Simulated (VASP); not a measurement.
Nb2WS2: single point with PBE

The system is Nb2WS2.

```
Nb W S
1.0
     3.23177    0.00000    0.00000
    -1.61589    2.79880    0.00000
     0.00000    0.00000   10.83157
Nb W S
2 1 2
Direct
  0.33333 0.66667 0.19073
  0.66667 0.33333 0.80927
  0.00000 0.00000 0.00000
  0.66667 0.33333 0.33809
  0.33333 0.66667 0.66191
```

```
Program                : VASP 6.6.1
Task                   : single point
Functional             : PBE
Potentials or basis    : VASP PAW PBE potentials, release 64 (Nb_sv, W_sv, S)
Cutoff                 : 500 eV
k mesh                 : 6 × 6 × 2
Occupations            : gaussian, width 0.1 eV
Spin                   : no spin polarisation
Dipole correction      : no
Further INCAR settings : ALGO = Normal; EDIFF = 1e-06; NBANDS = 34
```

```json
{"Pressure": "0.1 GPa", "Largest force": "0.015 eV/Å", "Band gap on the k mesh": "zero (bands 26 and 27 overlap by 0.89 eV)"}
```

Forces on the atoms (eV/Å):
```
Nb   0.000  0.000  0.015
Nb   0.000  0.000 -0.015
W    0.000  0.000  0.000
S    0.000  0.000  0.004
S    0.000  0.000 -0.004
```

Stress tensor (GPa, compression positive):
```
 0.14  0.00  0.00
 0.00  0.14  0.00
 0.00  0.00 -0.01
```

Levels at points of the mesh, in eV from the Fermi level:
```tsv
k point	band 24	band 25	band 26	band 27	band 28	band 29
(0.00, 0.00, 0.00)	-1.10	0.28	0.81	0.81	0.91	0.91
(0.50, 0.00, 0.00)	-1.15	-0.61	-0.03	0.69	0.99	2.72
(0.00, 0.00, 0.50)	-0.89	-0.64	0.83	0.83	0.90	0.90
(0.50, 0.00, 0.50)	-1.31	-0.60	-0.07	0.76	0.94	2.78
```

Run time: 49 s on 1 thread of Intel Xeon 8481C, on a shared host, peak memory 0.22 GiB.

Caveat: the k points lie up to 0.37 Å⁻¹ apart, too coarse for converged energies and pressures of a metal; spin-orbit coupling is left out, which moves the levels of the heavy elements; this functional lacks dispersion, which binds layers or chains, so the pressure and a relaxed spacing across them are unreliable.
